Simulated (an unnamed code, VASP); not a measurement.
# FeSi3: VASP beside the unnamed code

```
CELL_PARAMETERS angstrom
4.08768 0.00000 0.00000
-2.04384 3.54004 0.00000
0.00000 0.00000 7.11530
ATOMIC_POSITIONS crystal
Fe 0.33333 0.66667 0.25000
Fe 0.66667 0.33333 0.75000
Si 0.00000 0.00000 0.25000
Si 0.00000 0.00000 0.75000
Si 0.33333 0.66667 0.57842
Si 0.66667 0.33333 0.07842
Si 0.33333 0.66667 0.92158
Si 0.66667 0.33333 0.42158
```

Alike in both runs: task relaxation of cell and atoms; functional PBE; k mesh 6 × 6 × 4; occupations gaussian, width 0.1 eV; no spin polarisation.

|  | VASP | unnamed code |
| --- | --- | --- |
| version | VASP 6.6.1 | unnamed code |
| potentials or method | VASP PAW PBE potentials, release 64 (Fe, Si), cutoff 600 eV | scalar-relativistic, plane waves, PAW |
| valence electrons in the cell | 40 | 56 |

```tsv
	VASP	unnamed code	unnamed code less VASP
gap on the k mesh at the Fermi level, each at its own relaxed structure (eV)	none	none	-
relaxed volume (Å³/atom)	12.94	12.91	-0.032
relaxed cell length with the largest relative difference (Å)	4.086	4.079	-0.0072
```

A gap of «none» marks a metal or a gap that the smearing closes. VASP's potentials hold 40 valence electrons a cell and the unnamed code's 56, so a difference there can come from the potentials and not from the codes.

How long it took:

|  | VASP | unnamed code |
| --- | --- | --- |
| wall time | not given | 18 s |
| run on | 1 core | 1 thread |
| processor | Intel Xeon 8259CL | Arm Neoverse V2 |
| launch command | `mpirun -np 1 vasp_std > vasp.out` | `dft run input.yaml --threads 1 --pin off --max-ram 2560MiB --backend cpu --events-out ev --progress --plain --runs-dir out` |

Each time is that of a single run on a host shared with other jobs, which can slow it. The unnamed code's time covers its whole relaxation, of 4 steps. The unnamed code was a development build. These times show the scale of the cost.
